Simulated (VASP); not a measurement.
# MgSe (I4/mmm) in VASP: a series of runs

Runs on MgSe. Level: PBEsol. Tasks: single point.

Everything below comes from runs of VASP 6.6.1. Logs are shortened: lines on timing, memory, paths and dates and some standing lists are left out, and cuts for length are marked.

### 1 The cell of the first run

Symmetry: I4/mmm, No. 139, tetragonal system. Conventional cell: a = 3.854 Å, b = 3.854 Å, c = 5.587 Å, α = 90.00°, β = 90.00°, γ = 90.00°. Mg (site symmetry 4/mmm) has 6 Se at 2.73 to 2.79 Å within 3.6 Å. Within 3.6 Å of Se (site symmetry 4/mmm) lie 6 Mg at 2.73 to 2.79 Å.

### 2 Single point, PBEsol (strain +0.000 along x and y, +0.025 along z)

Input file INCAR:

```
ALGO     = Normal         # electronic algorithm
EDIFF    = 1E-6           # SCF threshold, eV
ENCUT    = 600            # plane-wave cutoff, eV
GGA      = PS             # functional
GGA_COMPAT= F            
ISIF     = 2              # what is computed and relaxed
ISMEAR   = 0              # smearing method
LASPH    = T              # aspherical terms in the spheres
LCHARG   = F              # write CHGCAR
LREAL    = F              # projectors in reciprocal space
LWAVE    = F              # write WAVECAR
NBANDS   = 11             # bands
NELM     = 120            # most SCF steps
PREC     = Accurate       # precision mode
SIGMA    = 0.05           # smearing width, eV
```

Input file KPOINTS:

```
k-points
0
Gamma
  8 8 8
```

Input file POSCAR:

```
MgSe
1.0
    0.0000000000      2.7255000000      2.7936375000
    2.7255000000      0.0000000000      2.7936375000
    2.7255000000      2.7255000000      0.0000000000
Mg Se
1 1
Direct
    0.0000000000      0.0000000000      0.0000000000
    0.5000000000      0.5000000000      0.5000000000
```

Potentials or basis: VASP PAW PBE potentials, release 64 (Mg, Se).

On the command line:

```console
$ cat potpaw_PBE.64/Mg/POTCAR potpaw_PBE.64/Se/POTCAR > POTCAR
$ mpirun -np 1 vasp_std > vasp.out
```

OUTCAR:

```text
EDIFF = 1E-6
   ENCUT = 600
   GGA = PS
   ISIF = 2
   ISMEAR = 0
   LASPH = T
   LREAL = F
   NELM = 120
   PREC = Accurate

 ion  position               nearest neighbor table
   1  0.000  0.000  0.000-   2 2.73   2 2.73   2 2.73   2 2.73   2 2.79   2 2.79
   2  0.500  0.500  0.500-   1 2.73   1 2.73   1 2.73   1 2.73   1 2.79   1 2.79

  LATTYP: Found a body centered tetragonal cell.
 ALAT       =     3.8544390642
 C/A-ratio  =     1.4495689014

  Lattice vectors:

 A1 = (  -2.7255000000,   0.0000000000,   2.7936375000)
 A2 = (   2.7255000000,   0.0000000000,   2.7936375000)
 A3 = (   0.0000000000,   2.7255000000,  -2.7936375000)

Analysis of symmetry for initial positions (statically):
=====================================================================
 Subroutine PRICEL returns:
 Original cell was already a primitive cell.

 Routine SETGRP: Setting up the symmetry group for a
 body centered tetragonal supercell.

 Subroutine GETGRP returns: Found 16 space group operations
 (whereof 16 operations were pure point group operations)
 out of a pool of 16 trial point group operations.

The static configuration has the point symmetry D_4h.

Analysis of symmetry for dynamics (positions and initial velocities):
=====================================================================
 Subroutine PRICEL returns:
 Original cell was already a primitive cell.

 Routine SETGRP: Setting up the symmetry group for a
 body centered tetragonal supercell.

 Subroutine GETGRP returns: Found 16 space group operations
 (whereof 16 operations were pure point group operations)
 out of a pool of 16 trial point group operations.

The dynamic configuration has the point symmetry D_4h.

 Subroutine INISYM returns: Found 16 space group operations
 (whereof 16 operations are pure point group operations),
 and found     1 'primitive' translations

----------------------------------------------------------------------------------------

                                     Primitive cell

  volume of cell :      41.5042

  direct lattice vectors                    reciprocal lattice vectors
     0.000000000  2.725500000  2.793637500    -0.183452578  0.183452578  0.178978124
     2.725500000  0.000000000  2.793637500     0.183452578 -0.183452578  0.178978124
     2.725500000  2.725500000  0.000000000     0.183452578  0.183452578 -0.178978124

  length of vectors
     3.902916952  3.902916952  3.854439064     0.315187032  0.315187032  0.315187032

  position of ions in fractional coordinates (direct lattice)
     0.000000000  0.000000000  0.000000000
     0.500000000  0.500000000  0.500000000

  ion indices of the primitive-cell ions
   primitive index   ion index
                 1           1
                 2           2

----------------------------------------------------------------------------------------

 KPOINTS: k-points

Automatic generation of k-mesh.
 Grid dimensions read from file:
 generate k-points for:    8    8    8

 Generating k-lattice:

  Cartesian coordinates                     Fractional coordinates (reciprocal lattice)
    -0.022931572  0.022931572  0.022372266     0.125000000  0.000000000  0.000000000
     0.022931572 -0.022931572  0.022372266     0.000000000  0.125000000  0.000000000
     0.022931572  0.022931572 -0.022372266     0.000000000  0.000000000  0.125000000

  Length of vectors
     0.039398379  0.039398379  0.039398379

  Shift w.r.t. Gamma in fractional coordinates (k-lattice)
     0.000000000  0.000000000  0.000000000

 Subroutine IBZKPT returns following result:
 ===========================================

 Found     59 irreducible k-points:

 Following reciprocal coordinates:
            Coordinates               Weight
  0.000000  0.000000  0.000000      1.000000
  0.125000  0.000000  0.000000      8.000000
  0.250000  0.000000  0.000000      8.000000
  0.375000 -0.000000  0.000000      8.000000
  0.500000  0.000000  0.000000      4.000000
  0.125000  0.125000  0.000000      2.000000
[... 16 lines left out ...]
  0.250000  0.000000  0.125000     16.000000
  0.375000 -0.000000  0.125000     16.000000
 [... further k-points ...]
   k-points           NKPTS =     59   k-points in BZ     NKDIM =     59   number of bands    NBANDS=     11
   number of dos      NEDOS =    301   number of ions     NIONS =      2
   total plane-waves  NPLWV =  32768
   dimension x,y,z NGX =    32 NGY =   32 NGZ =   32
   dimension x,y,z NGXF=    64 NGYF=   64 NGZF=   64
   ions per type =               1   1
   NGX,Y,Z   is equivalent  to a cutoff of  13.63, 13.63, 13.80 a.u.
   NGXF,Y,Z  is equivalent  to a cutoff of  27.26, 27.26, 27.60 a.u.
 SYSTEM =  unknown system
   PREC   = accura    normal or accurate (medium, high low for compatibility)
   ISTART =      0    job   : 0-new  1-cont  2-samecut
   ICHARG =      2    charge: 1-file 2-atom 10-const
   ISPIN  =      1    spin polarized calculation?
   LNONCOLLINEAR =      F non collinear calculations
   LSORBIT =      F    spin-orbit coupling
   LASPH  =      T    aspherical Exc in radial PAW
   ENCUT  =  600.0 eV  44.10 Ry    6.64 a.u.   7.80  7.80  7.70*2*pi/ulx,y,z
   NELM   =    120;   NELMIN=  2; NELMDL= -5     # of ELM steps
   EDIFF  = 0.1E-05   stopping-criterion for ELM
   LREAL  =      F    real-space projection
   EDIFFG = 0.1E-04   stopping-criterion for IOM
   NSW    =      0    number of steps for IOM
   IBRION =     -1    ionic relax: 0-MD 1-quasi-New 2-CG
   NFREE  =      0    steps in history (QN), initial steepest desc. (CG)
   ISIF   =      2    stress and relaxation
   ISYM   =      2    0-nonsym 1-usesym 2-fastsym
   POTIM  = 0.5000    time-step for ionic-motion
   TEBEG  =    0.0;   TEEND  =   0.0 temperature during run
   PSTRESS=    0.0 pullay stress
   NELECT =       8.0000    total number of electrons
   NUPDOWN=      -1.0000    fix difference up-down
   EMIN   =  10.00;   EMAX   =-10.00  energy-range for DOS
   EFERMI =   0.00;   METHOD = LEGACY
   ISMEAR =     0;   SIGMA  =   0.05  broadening in eV -4-tet -1-fermi 0-gaus
   EFERMI_NEDOS =   21; number of points for ismear=-14 and -15
   IALGO  =     38    algorithm
   IMIX   =      4    mixing-type and parameters
     AMIX     =   0.40;   BMIX     =  1.00
     AMIX_MAG =   1.60;   BMIX_MAG =  1.00
  volume/ion in A,a.u.               =      20.75       140.04
  Fermi-wavevector in a.u.,A,eV,Ry     =   0.945672  1.787062 12.167638  0.894296
  Thomas-Fermi vector in A             =   2.073596
   LORBIT       =      0    0 simple, 1 ext, 2 COOP (PROOUT), +10 PAW based schemes
   GGA     = PS    functional components
   LHFCALC =     F    Hartree Fock is set to
   AEXX    =    0.0000 exact exchange contribution
   IVDW    =     0    specifies the selected vdW correction
   LEPSILON=     F    determine dielectric tensor
   LRPA    =     F    only Hartree local field effects (RPA)
 non-spin polarized calculation
 Gauss-broadening in eV      SIGMA  =   0.05
  energy-cutoff  :      600.00
  volume of cell :       41.50
 maximum number of plane-waves:      1407
   NGX = 15   NGY = 15   NGZ = 15

 number of electron       8.0000001 magnetization

 Free energy of the ion-electron system (eV)
  ---------------------------------------------------
  ext. energy  EPLUGINS =         0.00000000
  ---------------------------------------------------
  free energy    TOTEN  =        -8.09645241 eV

  energy without entropy =       -8.09645241  energy(sigma->0) =       -8.09645241

 E-fermi :   3.2190     XC(G=0):  -9.5196

 val. band max:        3.0146947622   @ k =   0.0000   0.0000   0.0000
 cond. band min:       4.6279442700   @ k =   0.5000   0.0000   0.5000
 fundamental gap:      1.6132495078
 Fermi energy:         3.2189949095

 k-point     1 :       0.0000    0.0000    0.0000
  band No.  band energies     occupation
      1      -9.9003      2.00000
      2       2.8966      2.00000
      3       2.8966      2.00000
      4       3.0147      2.00000
      5       5.2775      0.00000
      6      10.1273      0.00000
      7      10.3585      0.00000
      8      10.3585      0.00000
      9      12.6391      0.00000
     10      13.0198      0.00000
     11      13.5086      0.00000

 k-point     2 :       0.1250    0.0000    0.0000
  band No.  band energies     occupation
      1      -9.7725      2.00000
      2       1.7087      2.00000
      3       2.8132      2.00000
      4       2.8669      2.00000
      5       6.2650      0.00000
      6       9.9309      0.00000
      7      10.3933      0.00000
      8      10.5919      0.00000
      9      11.6672      0.00000
     10      11.9282      0.00000
     11      13.5003      0.00000

 k-point     3 :       0.2500    0.0000    0.0000
  band No.  band energies     occupation
      1      -9.4309      2.00000
      2      -0.0486      2.00000
      3       2.6248      2.00000
      4       2.6317      2.00000
      5       6.8733      0.00000
      6       9.7602      0.00000
      7      10.0629      0.00000
      8      10.5172      0.00000
      9      12.3917      0.00000
     10      12.4199      0.00000
     11      12.7619      0.00000
[... 267 lines left out ...]
 k-point    23 :       0.2500    0.0000    0.1250
  band No.  band energies     occupation
      1      -9.4544      2.00000
      2       0.3962      2.00000
      3       2.2721      2.00000
      4       2.3933      2.00000
      5       7.4215      0.00000
      6       9.1032      0.00000
      7       9.4230      0.00000
      8      10.9135      0.00000
      9      11.9352      0.00000
     10      13.2825      0.00000
     11      14.1781      0.00000

 k-point    24 :       0.3750   -0.0000    0.1250
  band No.  band energies     occupation
      1      -9.0642      2.00000
      2      -0.9538      2.00000
      3       2.0234      2.00000
      4       2.1176      2.00000
      5       7.3128      0.00000
      6       8.6744      0.00000
      7      10.0895      0.00000
      8      10.4758      0.00000
      9      12.9400      0.00000
     10      14.4146      0.00000
     11      15.0337      0.00000

 [... further k-points ...]

------------------------ aborting loop because EDIFF is reached ----------------------------------------

  FORCE on cell =-STRESS in cart. coord.  units (eV):
  Direction    XX          YY          ZZ          XY          YZ          ZX
  --------------------------------------------------------------------------------------
  -------------------------------------------------------------------------------------
  Total       -0.2352007     -0.2352007     -0.7349125      0.0000000     -0.0000000      0.0000000
  in kB       -9.0793933     -9.0793933    -28.3696388      0.0000000     -0.0000000      0.0000000
  external PRESSURE =     -15.5094751 kB  Pullay stress =       0.0000000 kB

 VOLUME and BASIS-vectors are now :
 -----------------------------------------------------------------------------
  energy-cutoff  :      600.00
  volume of cell :       41.50
      direct lattice vectors                 reciprocal lattice vectors
     0.000000000  2.725500000  2.793637500    -0.183452578  0.183452578  0.178978124
     2.725500000  0.000000000  2.793637500     0.183452578 -0.183452578  0.178978124
     2.725500000  2.725500000  0.000000000     0.183452578  0.183452578 -0.178978124

 POSITION                                       TOTAL-FORCE (eV/Angst)
 -----------------------------------------------------------------------------------
      0.00000      0.00000      0.00000         0.000000      0.000000      0.000000
      2.72550      2.72550      2.79364        -0.000000     -0.000000      0.000000
 -----------------------------------------------------------------------------------
    total drift:                               -0.000000     -0.000000      0.000000

  FREE ENERGIE OF THE ION-ELECTRON SYSTEM (eV)
  ---------------------------------------------------
  free  energy   TOTEN  =        -8.0964524115 eV

  energy  without entropy=       -8.0964524115  energy(sigma->0) =       -8.09645241
```

Wall time 26 s (1 thread of Intel Xeon 6975P-C, shared host); peak memory 0.19 GiB.

Results:

```
Free energy            : -8.0965 eV
Pressure               : -1.6 GPa
Band gap on the k mesh : 1.61 eV, indirect (least direct gap 2.26 eV)
```

Levels at points of the mesh, in eV from the valence-band top:
```
           k point  band 1  band 2  band 3  band 4  band 5  band 6  band 7  band 8
(0.00, 0.00, 0.00)  -12.91   -0.12   -0.12    0.00    2.26    7.11    7.34    7.34
(0.50, 0.00, 0.00)  -11.84   -4.94   -0.68   -0.60    3.59    5.83    6.06    8.34
(0.50, 0.50, 0.00)  -11.59   -4.27   -1.75   -1.75    1.73    3.89   11.16   11.91
(0.50, 0.00, 0.50)  -11.51   -4.25   -1.97   -1.75    1.61    3.81   11.40   11.41
```

Caveat: the cell differs from its parent crystal (strain +0.000 along x and y, +0.025 along z); the PAW data sets were made with another functional, which shifts forces and pressure a little. A k mesh can miss the band edges.

### 3 Single point, PBEsol (strain +0.025 along x and y, +0.000 along z)

INCAR: that of step 2 with these lines changed.

```diff
@@ -8,4 +8,6 @@
 LASPH    = T              # aspherical terms in the spheres
-LCHARG   = F              # write CHGCAR
+LCHARG   = T              # write CHGCAR
+LELF     = T              # ELF
 LREAL    = F              # projectors in reciprocal space
+LVHAR    = T            
 LWAVE    = F              # write WAVECAR
```

KPOINTS is that of step 2.

Input file POSCAR:

```
MgSe
1.0
    0.0000000000      2.7936375000      2.7255000000
    2.7936375000      0.0000000000      2.7255000000
    2.7936375000      2.7936375000      0.0000000000
Mg Se
1 1
Direct
    0.0000000000      0.0000000000      0.0000000000
    0.5000000000      0.5000000000      0.5000000000
```

Potentials or basis: VASP PAW PBE potentials, release 64 (Mg, Se).

On the command line:

```console
$ cat potpaw_PBE.64/Mg/POTCAR potpaw_PBE.64/Se/POTCAR > POTCAR
$ mpirun -np 1 vasp_std > vasp.out
```

It took 20 s on 1 thread of Intel Xeon 6975P-C, shared host; peak memory 0.2 GiB.

The run converged. Its results:

```yaml
Free_energy: -8.0817 eV
Pressure: -2.9 GPa
Band_gap_on_the_k_mesh: 1.58 eV, indirect (least direct gap 2.14 eV)
```

Stress tensor (GPa, compression positive):
```
-3.53  0.00  0.00
 0.00 -3.53  0.00
 0.00  0.00 -1.73
```

Levels at points of the mesh, in eV from the valence-band top:
```
           k point  band 2  band 3  band 4  band 5  band 6  band 7
(0.00, 0.00, 0.00)   -0.13    0.00    0.00    2.14    7.23    7.23
(0.50, 0.00, 0.00)   -4.77   -0.61   -0.54    3.60    5.82    6.07
(0.50, 0.50, 0.00)   -4.08   -1.80   -1.80    1.58    3.88   11.28
(0.50, 0.00, 0.50)   -4.10   -1.80   -1.58    1.68    3.97   11.04
```

Caveat: the cell differs from its parent crystal (strain +0.025 along x and y, +0.000 along z); the PAW data sets were made with another functional, which shifts forces and pressure a little.

### 4 Single point, PBEsol (strain +0.050 along x and y, +0.025 along z)

Input file INCAR:

```
PREC     = Accurate       # precision mode
ENCUT    = 600            # plane-wave cutoff, eV
EDIFF    = 1E-6           # SCF threshold, eV
ISMEAR   = 0              # smearing method
SIGMA    = 0.05           # smearing width, eV
LREAL    = False          # projectors in reciprocal space
LASPH    = True           # aspherical terms in the spheres
NELM     = 120            # most SCF steps
ALGO     = Normal         # electronic algorithm
ISIF     = 2              # what is computed and relaxed
LWAVE    = False          # write WAVECAR
LCHARG   = False          # write CHGCAR
GGA      = PS             # functional
NBANDS   = 11             # bands
GGA_COMPAT= False
```

Input file KPOINTS:

```
regular mesh
0
Gamma
  8 8 8
```

Input file POSCAR:

```
MgSe
1.0
    0.0000000000      2.8617750000      2.7936375000
    2.8617750000      0.0000000000      2.7936375000
    2.8617750000      2.8617750000      0.0000000000
Mg Se
1 1
Direct
    0.0000000000      0.0000000000      0.0000000000
    0.5000000000      0.5000000000      0.5000000000
```

On the command line:

```console
$ cat potpaw_PBE.64/Mg/POTCAR potpaw_PBE.64/Se/POTCAR > POTCAR
$ mpirun -np 1 vasp_std > vasp.out
```

Wall time 21 s (1 thread of Intel Xeon 6975P-C, shared host); peak memory 0.2 GiB.

Results (log left out):

* Free energy: -7.9880 eV
* Pressure: -6.2 GPa
* Band gap on the k mesh: 1.47 eV, indirect (least direct gap 1.72 eV)

Stress tensor (GPa, compression positive):
```
-6.58  0.00  0.00
 0.00 -6.58  0.00
 0.00  0.00 -5.49
```

Levels at points of the mesh, in eV from the valence-band top:
```csv
k point,band 2,band 3,band 4,band 5,band 6,band 7
"(0.00, 0.00, 0.00)",-0.12,0.00,0.00,1.72,7.24,7.24
"(0.50, 0.00, 0.00)",-4.40,-0.53,-0.48,3.51,5.73,5.96
"(0.50, 0.50, 0.00)",-3.73,-1.62,-1.62,1.47,4.06,10.61
"(0.50, 0.00, 0.50)",-3.73,-1.64,-1.43,1.56,4.14,10.37
```

Caveat: the cell differs from its parent crystal (strain +0.050 along x and y, +0.025 along z); the PAW data sets were made with another functional, which shifts forces and pressure a little. A k mesh can miss the band edges.

### 5 Summary

```tsv
cell	gap on the mesh (eV)	pressure (GPa)
a = 3.903, b = 3.903, c = 3.854 Å, angles 60.4, 60.4, 59.2°, 2 atoms	1.61	-1.6
a = 3.903, b = 3.903, c = 3.951 Å, angles 59.6, 59.6, 60.8°, 2 atoms	1.58	-2.9
a = 3.999, b = 3.999, c = 4.047 Å, angles 59.6, 59.6, 60.8°, 2 atoms	1.47	-6.2
```

Alike in all rows: task single point; level PBEsol; potentials or basis VASP PAW PBE potentials, release 64 (Mg, Se); no spin polarisation; k mesh 8 × 8 × 8; cutoff (eV) 600; smearing gaussian 0.05 eV.

Caveats: the PAW data sets were made with another functional, which shifts forces and pressure a little.

Total energies depend on the potentials used, so only differences within one code and one set of settings carry meaning.
